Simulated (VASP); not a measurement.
A run of VASP 6.6.1 is set up as follows.

File INCAR:

```
SYSTEM = Bi2Se3
PREC     = Accurate       ! precision mode
ENCUT    = 400            ! plane-wave cutoff, eV
EDIFF    = 1E-6           ! SCF threshold, eV
ISMEAR   = -1             ! smearing method
SIGMA    = 0.0758         ! smearing width, eV
LREAL    = .False.        ! projectors in reciprocal space
LASPH    = .True.         ! aspherical terms in the spheres
NELM     = 120            ! most SCF steps
ALGO     = Normal         ! electronic algorithm
ISIF     = 2              ! what is computed and relaxed
LWAVE    = .False.        ! write WAVECAR
LCHARG   = .False.        ! write CHGCAR
GGA      = PE             ! functional
NBANDS   = 112            ! bands
ISYM     = 0            
GGA_COMPAT= .False.
```

File KPOINTS:

```
Automatic mesh
0
Gamma
  1 1 1
  0.25 0.25 0.25
```

File POSCAR:

```
Bi2Se3
1.0
    9.1762160000      0.3902480000     -0.1859800000
    0.3902480000      8.8502800000     -0.1649730000
   -0.1859800000     -0.1649730000      8.4500800000
Bi Se
8 12
Direct
    0.1935482745      0.9638643698      0.9785563811
    0.2439660353      0.2690675059      0.2223577383
    0.9279760856      0.1678123218      0.4494968680
    0.8654789334      0.5200367158      0.3725880452
    0.6962247354      0.7411466109      0.7503308911
    0.4043969255      0.5944470657      0.0612771070
    0.6751990001      0.2594907560      0.1614561612
    0.3755972822      0.1703755864      0.6816675054
    0.3915741066      0.7661037434      0.7328693202
    0.5757912196      0.5983701935      0.3895008777
    0.6401073106      0.0460424494      0.8400415048
    0.6044202362      0.2209046383      0.4932424754
    0.0109328822      0.3456731325      0.0308083511
    0.2826372672      0.4350005951      0.4857443044
    0.6524569744      0.5020426121      0.9275258251
    0.9591928096      0.8234281687      0.9923680124
    0.1067345093      0.8679024717      0.6041462280
    0.2787340091      0.9520207089      0.3947932639
    0.6077324477      0.9786504368      0.1186664480
    0.8779729771      0.3961707459      0.6682198146
```

Potentials or basis: VASP PAW PBE potentials, release 64 (Bi_d, Se).

The run is started by

```sh
$ cat potpaw_PBE.64/Bi_d/POTCAR potpaw_PBE.64/Se/POTCAR > POTCAR
$ mpirun -np 1 vasp_std > vasp.out
```

Question: Predict the largest force.

Answer: 1.301 eV/Å.

Question: Estimate the pressure.

Answer: -0.2 GPa.

Stress tensor (GPa, compression positive):
```
 0.11 -0.06  0.19
-0.06  0.45 -0.13
 0.19 -0.13 -1.17
```

Caveat: the k points lie up to 0.74 Å⁻¹ apart; the atoms stand as in a frame of molecular dynamics.

Run time: the PBE single point behind this (20 atoms in its input) took 3.9 min of wall time on one MPI rank of Intel Xeon 8259CL. The host was shared, so the time is rough.
